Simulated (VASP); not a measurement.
# SrTiO3 (Pm-3m) in VASP: further runs

SrTiO3 is run at these levels: r2SCAN, PBE; tasks: single point.

All numbers are computed with VASP 6.6.1; they aren't measurements. Logs are shortened: lines on timing, memory, paths and dates and some standing lists are left out, and cuts for length are marked.

### Step 1. The cell of the first run

Symmetry: Pm-3m, No. 221, cubic system. The conventional cell has a = 3.867 Å, b = 3.867 Å, c = 3.867 Å, α = 90.00°, β = 90.00°, γ = 90.00°. Within 3.6 Å of Sr (site symmetry m-3m) lie 12 O at 2.73 Å and 8 Ti at 3.35 Å. Within 2.6 Å of Ti (site symmetry m-3m) lie 6 O at 1.93 Å. O (site symmetry 4/mmm) has 2 Ti at 1.93 Å within 2.6 Å.

### Step 2. Single point, r2SCAN (11.57 Å³/atom)

Contents of POSCAR:

```
SrTiO3
1.0
    3.8673856622      0.0000000000      0.0000000000
    0.0000000000      3.8673856622      0.0000000000
    0.0000000000      0.0000000000      3.8673856622
Sr Ti O
1 1 3
Direct
    0.0000000000      0.0000000000      0.0000000000
    0.5000000000      0.5000000000      0.5000000000
    0.5000000000      0.0000000000      0.5000000000
    0.5000000000      0.5000000000      0.0000000000
    0.0000000000      0.5000000000      0.5000000000
```

Contents of INCAR.step1:

```
  ALGO = Normal
  EDIFF = 1E-5
  ENCUT = 660
  GGA = PE
  GGA_COMPAT = F
  ISMEAR = 0
  LASPH = T
  LCHARG = F
  LREAL = F
  LWAVE = T
  NBANDS = 28
  NELM = 120
  PREC = Accurate
  SIGMA = 0.01
```

Contents of INCAR.step2:

```
  ALGO = Normal
  EDIFF = 1E-6
  ENCUT = 660
  GGA_COMPAT = F
  ISIF = 2
  ISMEAR = 0
  ISTART = 1
  LASPH = T
  LCHARG = F
  LMIXTAU = T
  LREAL = F
  LWAVE = F
  METAGGA = R2SCAN
  NBANDS = 28
  NELM = 120
  PREC = Accurate
  SIGMA = 0.01
```

Contents of KPOINTS:

```
k-points
0
Gamma
  6 6 6
```

Potentials or basis: VASP PAW PBE potentials, release 64 (Sr_sv, Ti_sv, O).

The run is started by

```sh
> cat potpaw_PBE.64/Sr_sv/POTCAR potpaw_PBE.64/Ti_sv/POTCAR potpaw_PBE.64/O/POTCAR > POTCAR
> cp INCAR.step1 INCAR
> mpirun -np 1 vasp_std > vasp.out
> cp INCAR.step2 INCAR
> mpirun -np 1 vasp_std > vasp.out
```

OUTCAR:

```text
EDIFF = 1E-6
   ENCUT = 660
   ISIF = 2
   ISMEAR = 0
   ISTART = 1
   LASPH = T
   LREAL = F
   METAGGA = R2SCAN
   NELM = 120
   PREC = Accurate

 ion  position               nearest neighbor table
   1  0.000  0.000  0.000-   3 2.73   4 2.73   5 2.73   3 2.73   5 2.73   4 2.73   5 2.73   5 2.73
                             3 2.73   4 2.73   3 2.73   4 2.73   2 3.35   2 3.35   2 3.35   2 3.35
   2  0.500  0.500  0.500-   3 1.93   4 1.93   5 1.93   4 1.93   3 1.93   5 1.93   1 3.35   1 3.35
                             1 3.35   1 3.35   1 3.35   1 3.35   1 3.35   1 3.35
   3  0.500  0.000  0.500-   2 1.93   2 1.93   1 2.73   1 2.73   1 2.73   1 2.73
   4  0.500  0.500  0.000-   2 1.93   2 1.93   1 2.73   1 2.73   1 2.73   1 2.73
   5  0.000  0.500  0.500-   2 1.93   2 1.93   1 2.73   1 2.73   1 2.73   1 2.73

  LATTYP: Found a simple cubic cell.
 ALAT       =     3.8673856622

  Lattice vectors:

 A1 = (   3.8673856622,   0.0000000000,   0.0000000000)
 A2 = (   0.0000000000,   3.8673856622,   0.0000000000)
 A3 = (   0.0000000000,   0.0000000000,   3.8673856622)

Analysis of symmetry for initial positions (statically):
=====================================================================
 Subroutine PRICEL returns:
 Original cell was already a primitive cell.

 Routine SETGRP: Setting up the symmetry group for a
 simple cubic supercell.

 Subroutine GETGRP returns: Found 48 space group operations
 (whereof 48 operations were pure point group operations)
 out of a pool of 48 trial point group operations.

The static configuration has the point symmetry O_h .

Analysis of symmetry for dynamics (positions and initial velocities):
=====================================================================
 Subroutine PRICEL returns:
 Original cell was already a primitive cell.

 Routine SETGRP: Setting up the symmetry group for a
 simple cubic supercell.

 Subroutine GETGRP returns: Found 48 space group operations
 (whereof 48 operations were pure point group operations)
 out of a pool of 48 trial point group operations.

The dynamic configuration has the point symmetry O_h .

 Subroutine INISYM returns: Found 48 space group operations
 (whereof 48 operations are pure point group operations),
 and found     1 'primitive' translations

----------------------------------------------------------------------------------------

                                     Primitive cell

  volume of cell :      57.8432

  direct lattice vectors                    reciprocal lattice vectors
     3.867385662  0.000000000  0.000000000     0.258572609  0.000000000  0.000000000
     0.000000000  3.867385662  0.000000000     0.000000000  0.258572609  0.000000000
     0.000000000  0.000000000  3.867385662     0.000000000  0.000000000  0.258572609

  length of vectors
     3.867385662  3.867385662  3.867385662     0.258572609  0.258572609  0.258572609

  position of ions in fractional coordinates (direct lattice)
     0.000000000  0.000000000  0.000000000
     0.500000000  0.500000000  0.500000000
     0.500000000  0.000000000  0.500000000
     0.500000000  0.500000000  0.000000000
     0.000000000  0.500000000  0.500000000

  ion indices of the primitive-cell ions
   primitive index   ion index
                 1           1
                 2           2
                 3           3
                 4           4
                 5           5

----------------------------------------------------------------------------------------

 KPOINTS: k-points

Automatic generation of k-mesh.
 Grid dimensions read from file:
 generate k-points for:    6    6    6

 Generating k-lattice:

  Cartesian coordinates                     Fractional coordinates (reciprocal lattice)
     0.043095435  0.000000000  0.000000000     0.166666667  0.000000000  0.000000000
     0.000000000  0.043095435  0.000000000     0.000000000  0.166666667  0.000000000
     0.000000000  0.000000000  0.043095435     0.000000000  0.000000000  0.166666667

  Length of vectors
     0.043095435  0.043095435  0.043095435

  Shift w.r.t. Gamma in fractional coordinates (k-lattice)
     0.000000000  0.000000000  0.000000000

 Subroutine IBZKPT returns following result:
 ===========================================

 Found     20 irreducible k-points:

 Following reciprocal coordinates:
            Coordinates               Weight
  0.000000  0.000000  0.000000      1.000000
  0.166667  0.000000  0.000000      6.000000
  0.333333  0.000000  0.000000      6.000000
  0.500000  0.000000  0.000000      3.000000
  0.166667  0.166667  0.000000     12.000000
  0.333333  0.166667  0.000000     24.000000
[... 12 lines left out ...]
  0.500000  0.500000  0.333333      6.000000
  0.500000  0.500000  0.500000      1.000000
   k-points           NKPTS =     20   k-points in BZ     NKDIM =     20   number of bands    NBANDS=     28
   number of dos      NEDOS =    301   number of ions     NIONS =      5
   total plane-waves  NPLWV =  32768
   dimension x,y,z NGX =    32 NGY =   32 NGZ =   32
   dimension x,y,z NGXF=    64 NGYF=   64 NGZF=   64
   ions per type =               1   1   3
   NGX,Y,Z   is equivalent  to a cutoff of  13.76, 13.76, 13.76 a.u.
   NGXF,Y,Z  is equivalent  to a cutoff of  27.51, 27.51, 27.51 a.u.
 SYSTEM =  unknown system
   PREC   = accura    normal or accurate (medium, high low for compatibility)
   ISTART =      1    job   : 0-new  1-cont  2-samecut
   ICHARG =      0    charge: 1-file 2-atom 10-const
   ISPIN  =      1    spin polarized calculation?
   LNONCOLLINEAR =      F non collinear calculations
   LSORBIT =      F    spin-orbit coupling
   LASPH  =      T    aspherical Exc in radial PAW
   ENCUT  =  660.0 eV  48.51 Ry    6.96 a.u.   8.10  8.10  8.10*2*pi/ulx,y,z
   NELM   =    120;   NELMIN=  2; NELMDL=  0     # of ELM steps
   EDIFF  = 0.1E-05   stopping-criterion for ELM
   LREAL  =      F    real-space projection
   EDIFFG = 0.1E-04   stopping-criterion for IOM
   NSW    =      0    number of steps for IOM
   IBRION =     -1    ionic relax: 0-MD 1-quasi-New 2-CG
   NFREE  =      0    steps in history (QN), initial steepest desc. (CG)
   ISIF   =      2    stress and relaxation
   ISYM   =      2    0-nonsym 1-usesym 2-fastsym
   POTIM  = 0.5000    time-step for ionic-motion
   TEBEG  =    0.0;   TEEND  =   0.0 temperature during run
   PSTRESS=    0.0 pullay stress
   NELECT =      40.0000    total number of electrons
   NUPDOWN=      -1.0000    fix difference up-down
   EMIN   =  10.00;   EMAX   =-10.00  energy-range for DOS
   EFERMI =   0.00;   METHOD = LEGACY
   ISMEAR =     0;   SIGMA  =   0.01  broadening in eV -4-tet -1-fermi 0-gaus
   EFERMI_NEDOS =   21; number of points for ismear=-14 and -15
   IALGO  =     38    algorithm
   IMIX   =      4    mixing-type and parameters
     AMIX     =   0.40;   BMIX     =  1.00
     AMIX_MAG =   1.60;   BMIX_MAG =  1.00
  volume/ion in A,a.u.               =      11.57        78.07
  Fermi-wavevector in a.u.,A,eV,Ry     =   1.447696  2.735749 28.515409  2.095823
  Thomas-Fermi vector in A             =   2.565621
   LORBIT       =      0    0 simple, 1 ext, 2 COOP (PROOUT), +10 PAW based schemes
   METAGGA = R2SCAN    functional components
   LHFCALC =     F    Hartree Fock is set to
   AEXX    =    0.0000 exact exchange contribution
   IVDW    =     0    specifies the selected vdW correction
   LEPSILON=     F    determine dielectric tensor
   LRPA    =     F    only Hartree local field effects (RPA)
 non-spin polarized calculation
 Gauss-broadening in eV      SIGMA  =   0.01
  energy-cutoff  :      660.00
  volume of cell :       57.84
 maximum number of plane-waves:      2272
   NGX = 17   NGY = 17   NGZ = 17

 number of electron      39.9999993 magnetization

 Free energy of the ion-electron system (eV)
  ---------------------------------------------------
  ext. energy  EPLUGINS =         0.00000000
  ---------------------------------------------------
  free energy    TOTEN  =       -63.29742536 eV

  energy without entropy =      -63.29742536  energy(sigma->0) =      -63.29742536

 E-fermi :   4.2032     XC(G=0): -12.0997

 val. band max:        4.0862937641   @ k =   0.5000   0.5000   0.5000
 cond. band min:       6.4280191669   @ k =   0.0000   0.0000   0.0000
 fundamental gap:      2.3417254027
 Fermi energy:         4.2031621269

 k-point     1 :       0.0000    0.0000    0.0000
  band No.  band energies     occupation
      1     -54.4511      2.00000
      2     -29.6923      2.00000
      3     -29.6699      2.00000
      4     -29.6699      2.00000
      5     -29.6699      2.00000
      6     -14.4358      2.00000
[... 20 lines left out ...]
     27      10.0982      0.00000
     28      11.4476      0.00000

 k-point     2 :       0.1667    0.0000    0.0000
  band No.  band energies     occupation
      1     -54.4506      2.00000
      2     -29.7540      2.00000
      3     -29.6691      2.00000
      4     -29.6691      2.00000
      5     -29.6242      2.00000
      6     -14.4407      2.00000
[... 20 lines left out ...]
     27      10.5891      0.00000
     28      12.1001      0.00000

 k-point     3 :       0.3333    0.0000    0.0000
  band No.  band energies     occupation
      1     -54.4496      2.00000
      2     -29.8215      2.00000
      3     -29.6673      2.00000
      4     -29.6673      2.00000
      5     -29.5883      2.00000
      6     -14.5455      2.00000
[... 20 lines left out ...]
     27      11.6750      0.00000
     28      12.9818      0.00000

 k-point     4 :       0.5000    0.0000    0.0000
  band No.  band energies     occupation
      1     -54.4491      2.00000
      2     -29.8501      2.00000
      3     -29.6665      2.00000
      4     -29.6665      2.00000
      5     -29.5752      2.00000
      6     -14.6212      2.00000
[... 454 lines left out ...]
     27      12.7293      0.00000
     28      12.9985      0.00000

 k-point    19 :       0.5000    0.5000    0.3333
  band No.  band energies     occupation
      1     -54.4457      2.00000
      2     -29.7558      2.00000
      3     -29.7558      2.00000
      4     -29.7320      2.00000
      5     -29.6272      2.00000
      6     -13.2426      2.00000
[... 20 lines left out ...]
     27      12.6972      0.00000
     28      13.2822      0.00000

 k-point    20 :       0.5000    0.5000    0.5000
  band No.  band energies     occupation
      1     -54.4452      2.00000
      2     -29.7547      2.00000
      3     -29.7547      2.00000
      4     -29.7547      2.00000
      5     -29.6220      2.00000
      6     -13.0361      2.00000
[... 20 lines left out ...]
     27      13.2825      0.00000
     28      13.2825      0.00000

------------------------ aborting loop because EDIFF is reached ----------------------------------------

  FORCE on cell =-STRESS in cart. coord.  units (eV):
  Direction    XX          YY          ZZ          XY          YZ          ZX
  --------------------------------------------------------------------------------------
  -------------------------------------------------------------------------------------
  Total        2.5163549      2.5163549      2.5163549      0.0000000     -0.0000000      0.0000000
  in kB       69.6995598     69.6995598     69.6995598      0.0000000     -0.0000000      0.0000000
  external PRESSURE =      69.6995598 kB  Pullay stress =       0.0000000 kB

 VOLUME and BASIS-vectors are now :
 -----------------------------------------------------------------------------
  energy-cutoff  :      660.00
  volume of cell :       57.84
      direct lattice vectors                 reciprocal lattice vectors
     3.867385662  0.000000000  0.000000000     0.258572609  0.000000000  0.000000000
     0.000000000  3.867385662  0.000000000     0.000000000  0.258572609  0.000000000
     0.000000000  0.000000000  3.867385662     0.000000000  0.000000000  0.258572609

 POSITION                                       TOTAL-FORCE (eV/Angst)
 -----------------------------------------------------------------------------------
      0.00000      0.00000      0.00000         0.000000      0.000000      0.000000
      1.93369      1.93369      1.93369         0.000000      0.000000      0.000000
      1.93369      0.00000      1.93369         0.000000      0.000000      0.000000
      1.93369      1.93369      0.00000         0.000000      0.000000      0.000000
      0.00000      1.93369      1.93369         0.000000      0.000000      0.000000
 -----------------------------------------------------------------------------------
    total drift:                                0.000000     -0.000000     -0.000000

  FREE ENERGIE OF THE ION-ELECTRON SYSTEM (eV)
  ---------------------------------------------------
  free  energy   TOTEN  =       -63.2974253561 eV

  energy  without entropy=      -63.2974253561  energy(sigma->0) =      -63.29742536
```

Wall time 100 s (1 thread of Intel Xeon 8481C, shared host); peak memory 0.21 GiB.

Results:

```
Free energy            : -63.2974 eV
Pressure               : 7.0 GPa
Band gap on the k mesh : 2.34 eV (least direct gap 2.71 eV)
```

Levels at points of the mesh, in eV from the valence-band top:
```csv
k point,band 16,band 17,band 18,band 19,band 20,band 21,band 22,band 23,band 24,band 25
"(0.00, 0.00, 0.00)",-1.26,-1.26,-0.36,-0.36,-0.36,2.34,2.34,2.34,4.82,4.82
"(0.50, 0.00, 0.00)",-2.44,-2.44,-2.10,-0.77,-0.77,2.52,4.35,4.35,4.84,7.26
"(0.50, 0.50, 0.00)",-2.97,-1.77,-1.64,-1.64,-0.10,4.36,4.36,4.85,5.92,8.72
"(0.50, 0.50, 0.50)",-3.88,-3.88,0.00,0.00,0.00,5.09,5.09,5.09,7.76,7.76
```

Caveat: the cell stands under pressure; the PAW data sets were made with another functional, which shifts forces and pressure a little. A k mesh can miss the band edges.

(Continued in part 2 of 2.)
